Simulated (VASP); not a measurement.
# TiGa2Te4 (I-4) in VASP: single point with PBE

Aim: the single point of TiGa2Te4 with PBE.

Everything below comes from runs of VASP 6.6.1. Logs are shortened: lines on timing, memory, paths and dates and some standing lists are left out, and cuts for length are marked.

### Step 1. The cell of the first run

It takes space group I-4 (No. 82, tetragonal). Conventional cell: a = 5.965 Å, b = 5.965 Å, c = 11.561 Å, α = 90.00°, β = 90.00°, γ = 90.00°. Ti (site symmetry -4) has 4 Te at 2.73 Å within 3.6 Å. Ga (site symmetry -4) has 4 Te at 2.53 Å within 3.3 Å. Ga (site symmetry -4) has 4 Te at 2.52 Å within 3.3 Å. Within 3.3 Å of Te (site symmetry 1) lie 2 Ga at 2.52 to 2.53 Å and 1 Ti at 2.73 Å.

### Step 2. Single point, PBE

File INCAR:

```
SYSTEM = TiGa2Te4
ALGO = Normal
EDIFF = 1E-6
ENCUT = 520
GGA = PE
ISIF = 2
ISMEAR = -1
LASPH = .True.
LCHARG = .True.
LELF = .True.
LREAL = .False.
LVHAR = .True.
LWAVE = .False.
NBANDS = 40
NELM = 60
PREC = Accurate
SIGMA = 0.1
```

File KPOINTS:

```
k-points
0
Gamma
  7 7 7
  0 0 0
```

File POSCAR:

```
TiGa2Te4
1.0
    0.0000000000      5.9646580000      0.0000000000
    5.9646580000      0.0000000000      0.0000000000
    2.9823290000      2.9823290000     -5.7806180000
Ti Ga Te
1 2 4
Direct
    0.0000000000      0.0000000000      0.0000000000
    0.7500000000      0.2500000000      0.5000000000
    0.5000000000      0.5000000000      0.0000000000
    0.3950000000      0.4050000000      0.7300000000
    0.5950000000      0.1250000000      0.2700000000
    0.8750000000      0.8650000000      0.7300000000
    0.1350000000      0.6050000000      0.2700000000
```

Potentials or basis: VASP PAW PBE potentials, release 64 (Ti_sv, Ga_d, Te).

Started as:

```bash
> cat potpaw_PBE.64/Ti_sv/POTCAR potpaw_PBE.64/Ga_d/POTCAR potpaw_PBE.64/Te/POTCAR > POTCAR
> mpirun -np 1 vasp_std > vasp.out
```

OUTCAR:

```text
SYSTEM = TiGa2Te4
   EDIFF = 1E-6
   ENCUT = 520
   GGA = PE
   ISIF = 2
   ISMEAR = -1
   LASPH = .True.
   LREAL = .False.
   NELM = 60
   PREC = Accurate

 ion  position               nearest neighbor table
   1  0.000  0.000  0.000-   4 2.73   5 2.73   6 2.73   7 2.73
   2  0.750  0.250  0.500-   4 2.53   5 2.53   6 2.53   7 2.53
   3  0.500  0.500  0.000-   4 2.52   5 2.52   6 2.52   7 2.52
   4  0.395  0.405  0.730-   3 2.52   2 2.53   1 2.73
   5  0.595  0.125  0.270-   3 2.52   2 2.53   1 2.73
   6  0.875  0.865  0.730-   3 2.52   2 2.53   1 2.73
   7  0.135  0.605  0.270-   3 2.52   2 2.53   1 2.73

  LATTYP: Found a body centered tetragonal cell.
 ALAT       =     5.9646580000
 C/A-ratio  =     1.9382898399

  Lattice vectors:

 A1 = (  -2.9823290000,   2.9823290000,   5.7806180000)
 A2 = (   2.9823290000,  -2.9823290000,   5.7806180000)
 A3 = (   2.9823290000,   2.9823290000,  -5.7806180000)

Analysis of symmetry for initial positions (statically):
=====================================================================
 Subroutine PRICEL returns:
 Original cell was already a primitive cell.

 Routine SETGRP: Setting up the symmetry group for a
 body centered tetragonal supercell.

 Subroutine GETGRP returns: Found  4 space group operations
 (whereof  4 operations were pure point group operations)
 out of a pool of 16 trial point group operations.

The static configuration has the point symmetry S_4 .

Analysis of symmetry for dynamics (positions and initial velocities):
=====================================================================
 Subroutine PRICEL returns:
 Original cell was already a primitive cell.

 Routine SETGRP: Setting up the symmetry group for a
 body centered tetragonal supercell.

 Subroutine GETGRP returns: Found  4 space group operations
 (whereof  4 operations were pure point group operations)
 out of a pool of 16 trial point group operations.

The dynamic configuration has the point symmetry S_4 .

 Subroutine INISYM returns: Found  4 space group operations
 (whereof  4 operations are pure point group operations),
 and found     1 'primitive' translations

----------------------------------------------------------------------------------------

                                     Primitive cell

  volume of cell :     205.6579

  direct lattice vectors                    reciprocal lattice vectors
     0.000000000  5.964658000  0.000000000     0.000000000  0.167654206  0.086495942
     5.964658000  0.000000000  0.000000000     0.167654206  0.000000000  0.086495942
     2.982329000  2.982329000 -5.780618000     0.000000000  0.000000000 -0.172991884

  length of vectors
     5.964658000  5.964658000  7.155705206     0.188651745  0.188651745  0.172991884

  position of ions in fractional coordinates (direct lattice)
     0.000000000  0.000000000  0.000000000
     0.750000000  0.250000000  0.500000000
     0.500000000  0.500000000  0.000000000
     0.395000000  0.405000000  0.730000000
     0.595000000  0.125000000  0.270000000
     0.875000000  0.865000000  0.730000000
     0.135000000  0.605000000  0.270000000

  ion indices of the primitive-cell ions
   primitive index   ion index
                 1           1
                 2           2
                 3           3
                 4           4
                 5           5
                 6           6
                 7           7

----------------------------------------------------------------------------------------

 KPOINTS: k-points

Automatic generation of k-mesh.
 Grid dimensions read from file:
 generate k-points for:    7    7    7

 Generating k-lattice:

  Cartesian coordinates                     Fractional coordinates (reciprocal lattice)
     0.000000000  0.023950601  0.012356563     0.142857143  0.000000000  0.000000000
     0.023950601  0.000000000  0.012356563     0.000000000  0.142857143  0.000000000
     0.000000000  0.000000000 -0.024713126     0.000000000  0.000000000  0.142857143

  Length of vectors
     0.026950249  0.026950249  0.024713126

  Shift w.r.t. Gamma in fractional coordinates (k-lattice)
     0.000000000  0.000000000  0.000000000

 Subroutine IBZKPT returns following result:
 ===========================================

 Found     52 irreducible k-points:

 Following reciprocal coordinates:
            Coordinates               Weight
  0.000000  0.000000  0.000000      1.000000
  0.142857  0.000000  0.000000      8.000000
  0.285714  0.000000 -0.000000      8.000000
  0.428571  0.000000  0.000000      8.000000
  0.142857  0.142857  0.000000      8.000000
  0.285714  0.142857 -0.000000      8.000000
[... 16 lines left out ...]
  0.000000  0.000000  0.142857      2.000000
  0.285714  0.000000  0.142857      4.000000
 [... further k-points ...]
   k-points           NKPTS =     52   k-points in BZ     NKDIM =     52   number of bands    NBANDS=     40
   number of dos      NEDOS =    301   number of ions     NIONS =      7
   total plane-waves  NPLWV = 124416
   dimension x,y,z NGX =    48 NGY =   48 NGZ =   54
   dimension x,y,z NGXF=    96 NGYF=   96 NGZF=  108
   ions per type =               1   2   4
   NGX,Y,Z   is equivalent  to a cutoff of  13.38, 13.38, 12.55 a.u.
   NGXF,Y,Z  is equivalent  to a cutoff of  26.76, 26.76, 25.09 a.u.
 SYSTEM =  TiGa2Te4
   PREC   = accura    normal or accurate (medium, high low for compatibility)
   ISTART =      0    job   : 0-new  1-cont  2-samecut
   ICHARG =      2    charge: 1-file 2-atom 10-const
   ISPIN  =      1    spin polarized calculation?
   LNONCOLLINEAR =      F non collinear calculations
   LSORBIT =      F    spin-orbit coupling
   LASPH  =      T    aspherical Exc in radial PAW
   ENCUT  =  520.0 eV  38.22 Ry    6.18 a.u.  11.09 11.09 13.30*2*pi/ulx,y,z
   NELM   =     60;   NELMIN=  2; NELMDL= -5     # of ELM steps
   EDIFF  = 0.1E-05   stopping-criterion for ELM
   LREAL  =      F    real-space projection
   EDIFFG = 0.1E-04   stopping-criterion for IOM
   NSW    =      0    number of steps for IOM
   IBRION =     -1    ionic relax: 0-MD 1-quasi-New 2-CG
   NFREE  =      0    steps in history (QN), initial steepest desc. (CG)
   ISIF   =      2    stress and relaxation
   ISYM   =      2    0-nonsym 1-usesym 2-fastsym
   POTIM  = 0.5000    time-step for ionic-motion
   TEBEG  =    0.0;   TEEND  =   0.0 temperature during run
   PSTRESS=    0.0 pullay stress
   NELECT =      62.0000    total number of electrons
   NUPDOWN=      -1.0000    fix difference up-down
   EMIN   =  10.00;   EMAX   =-10.00  energy-range for DOS
   EFERMI =   0.00;   METHOD = LEGACY
   ISMEAR =    -1;   SIGMA  =   0.10  broadening in eV -4-tet -1-fermi 0-gaus
   EFERMI_NEDOS =   21; number of points for ismear=-14 and -15
   IALGO  =     38    algorithm
   IMIX   =      4    mixing-type and parameters
     AMIX     =   0.40;   BMIX     =  1.00
     AMIX_MAG =   1.60;   BMIX_MAG =  1.00
  volume/ion in A,a.u.               =      29.38       198.26
  Fermi-wavevector in a.u.,A,eV,Ry     =   1.097717  2.074384 16.394775  1.204982
  Thomas-Fermi vector in A             =   2.234082
   LORBIT       =      0    0 simple, 1 ext, 2 COOP (PROOUT), +10 PAW based schemes
   GGA     = PE    functional components
   LHFCALC =     F    Hartree Fock is set to
   AEXX    =    0.0000 exact exchange contribution
   IVDW    =     0    specifies the selected vdW correction
   LEPSILON=     F    determine dielectric tensor
   LRPA    =     F    only Hartree local field effects (RPA)
 non-spin polarized calculation
  energy-cutoff  :      520.00
  volume of cell :      205.66
 maximum number of plane-waves:      5563
 NGX is ok and might be reduce to    48

 number of electron      61.9999985 magnetization

 Free energy of the ion-electron system (eV)
  ---------------------------------------------------
  ext. energy  EPLUGINS =         0.00000000
  ---------------------------------------------------
  free energy    TOTEN  =       -27.29863283 eV

  energy without entropy =      -27.09297076  energy(sigma->0) =      -27.19580179

 E-fermi :   5.9267     XC(G=0):  -9.1320

 val. band max:        5.9251450484   @ k =  -0.2857  -0.4286   0.0000
 cond. band min:       5.9318483653   @ k =  -0.1429  -0.2857   0.1429
 fundamental gap:      0.0067033169
 Fermi energy:         5.9267148382

 k-point     1 :       0.0000    0.0000    0.0000
  band No.  band energies     occupation
      1     -51.6868      2.00000
      2     -27.9968      2.00000
      3     -27.9968      2.00000
      4     -27.9386      2.00000
      5     -10.1066      2.00000
      6     -10.0989      2.00000
[... 32 lines left out ...]
     39       9.0076      0.00000
     40       9.0076      0.00000

 k-point     2 :       0.1429    0.0000    0.0000
  band No.  band energies     occupation
      1     -51.6868      2.00000
      2     -27.9968      2.00000
      3     -27.9968      2.00000
      4     -27.9386      2.00000
      5     -10.1087      2.00000
      6     -10.0994      2.00000
[... 32 lines left out ...]
     39       8.8385      0.00000
     40       9.1788      0.00000

 k-point     3 :       0.2857    0.0000   -0.0000
  band No.  band energies     occupation
      1     -51.6868      2.00000
      2     -27.9968      2.00000
      3     -27.9968      2.00000
      4     -27.9386      2.00000
      5     -10.1113      2.00000
      6     -10.1007      2.00000
[... 853 lines left out ...]
  band No.  band energies     occupation
      1     -51.6868      2.00000
      2     -27.9968      2.00000
      3     -27.9968      2.00000
      4     -27.9386      2.00000
      5     -10.1048      2.00000
      6     -10.0995      2.00000
[... 32 lines left out ...]
     39       8.7824      0.00000
     40       9.0482      0.00000

 k-point    24 :       0.2857    0.0000    0.1429
  band No.  band energies     occupation
      1     -51.6868      2.00000
      2     -27.9968      2.00000
      3     -27.9968      2.00000
      4     -27.9386      2.00000
      5     -10.1119      2.00000
      6     -10.1003      2.00000
[... 32 lines left out ...]
     39       8.8397      0.00000
     40       9.5951      0.00000

 [... further k-points ...]

------------------------ aborting loop because EDIFF is reached ----------------------------------------

  FORCE on cell =-STRESS in cart. coord.  units (eV):
  Direction    XX          YY          ZZ          XY          YZ          ZX
  --------------------------------------------------------------------------------------
  -------------------------------------------------------------------------------------
  Total        9.3160568      9.3160568      8.4992107     -0.0000007      0.0000000      0.0000000
  in kB       72.5767216     72.5767216     66.2130831     -0.0000052      0.0000000      0.0000000
  external PRESSURE =      70.4555088 kB  Pullay stress =       0.0000000 kB

 VOLUME and BASIS-vectors are now :
 -----------------------------------------------------------------------------
  energy-cutoff  :      520.00
  volume of cell :      205.66
      direct lattice vectors                 reciprocal lattice vectors
     0.000000000  5.964658000  0.000000000     0.000000000  0.167654206  0.086495942
     5.964658000  0.000000000  0.000000000     0.167654206  0.000000000  0.086495942
     2.982329000  2.982329000 -5.780618000     0.000000000  0.000000000 -0.172991884

 POSITION                                       TOTAL-FORCE (eV/Angst)
 -----------------------------------------------------------------------------------
      0.00000      0.00000      0.00000        -0.000000     -0.000000      0.000000
      2.98233      5.96466     -2.89031        -0.000000     -0.000000      0.000000
      2.98233      2.98233      0.00000        -0.000000     -0.000000      0.000000
      4.59279      4.53314     -4.21985        -0.109085     -1.600850     -0.069754
      1.55081      4.35420     -1.56077        -1.600850      0.109085      0.069754
      7.33653      7.39618     -4.21985         0.109085      1.600850     -0.069754
      4.41385      1.61046     -1.56077         1.600850     -0.109085      0.069754
 -----------------------------------------------------------------------------------
    total drift:                                0.000000      0.000000      0.000002

  FREE ENERGIE OF THE ION-ELECTRON SYSTEM (eV)
  ---------------------------------------------------
  free  energy   TOTEN  =       -27.2986328269 eV

  energy  without entropy=      -27.0929707567  energy(sigma->0) =      -27.19580179
```

It took 11 min on 1 thread of Intel Xeon Platinum 8259CL at 2.50GHz (Skylake/Cascade Lake), shared host; peak memory 0.6 GiB.

Results:

```yaml
Free_energy: -27.2986 eV
Pressure: 7.0 GPa
Largest_force: 1.606 eV/Å
Band_gap_on_the_k_mesh: zero (bands 31 and 32 overlap by 0.54 eV)
```

Forces in eV/Å, atoms in the order of the input:
```
Ti   0.000  0.000  0.000
Ga   0.000  0.000  0.000
Ga   0.000  0.000  0.000
Te  -0.109 -1.601 -0.070
Te  -1.601  0.109  0.070
Te   0.109  1.601 -0.070
Te   1.601 -0.109  0.070
```

Caveat: the cell stands under pressure; spin-orbit coupling is left out, which moves the levels of the heavy elements; forces of over 1 eV/Å act on the atoms, so gaps and moduli don't describe the material at rest.
